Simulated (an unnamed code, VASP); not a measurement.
**WSe2 in VASP and in the unnamed code**

```
CELL_PARAMETERS angstrom
3.23849 0.00000 0.00000
-1.61925 2.80461 0.00000
0.00000 0.00000 21.56000
ATOMIC_POSITIONS crystal
Se 0.66667 0.33333 0.34601
Se 0.66667 0.33333 0.50250
W 0.33333 0.66667 0.42426
```

Alike in both runs: task single point; functional PBEsol; k mesh 12 × 12 × 1; occupations gaussian, width 0.04 eV; no spin polarisation.

```csv
,VASP,unnamed code
version,VASP 6.6.1,unnamed code
potentials or method,"VASP PAW PBE potentials, release 64 (Se, W_sv), cutoff 400 eV","scalar-relativistic, plane waves, PAW"
valence electrons in the cell,26,46
```

|  | VASP | unnamed code | unnamed code less VASP |
| --- | --- | --- | --- |
| gap on the k mesh at the Fermi level (eV) | 1.63 | 1.62 | -0.002 |
| least direct gap on the mesh (eV) | 1.83 | 1.84 | +0.004 |
| rms of the force components (eV/Å) | 0.013 | 0.017 | +0.0046 |

VASP's potentials were made for PBE, not for PBEsol, and the unnamed code warns of the same on its side. With one functional, cell and mesh, what is left measures potentials, basis and numerics. VASP's potentials hold 26 valence electrons a cell and the unnamed code's 46, so a difference there can come from the potentials and not from the codes.

Neither program's run includes spin-orbit coupling.

Run times:

|  | VASP | unnamed code |
| --- | --- | --- |
| wall time | not given | 6.5 s |
| run on | 1 core | 2 threads |
| processor | Intel Xeon Platinum 8375C (Ice Lake) | Intel Xeon Platinum 8375C (Ice Lake) |
| launch command | `mpirun -np 1 vasp_std > vasp.out` | `dft run input.yaml --threads 2 --pin off --max-ram 5120MiB --backend cpu --events-out ev --progress --plain --runs-dir out` |

Each time is that of a single run on a shared host, so it is rough. A run may also have computed things that aren't shown. The unnamed code was a development build.
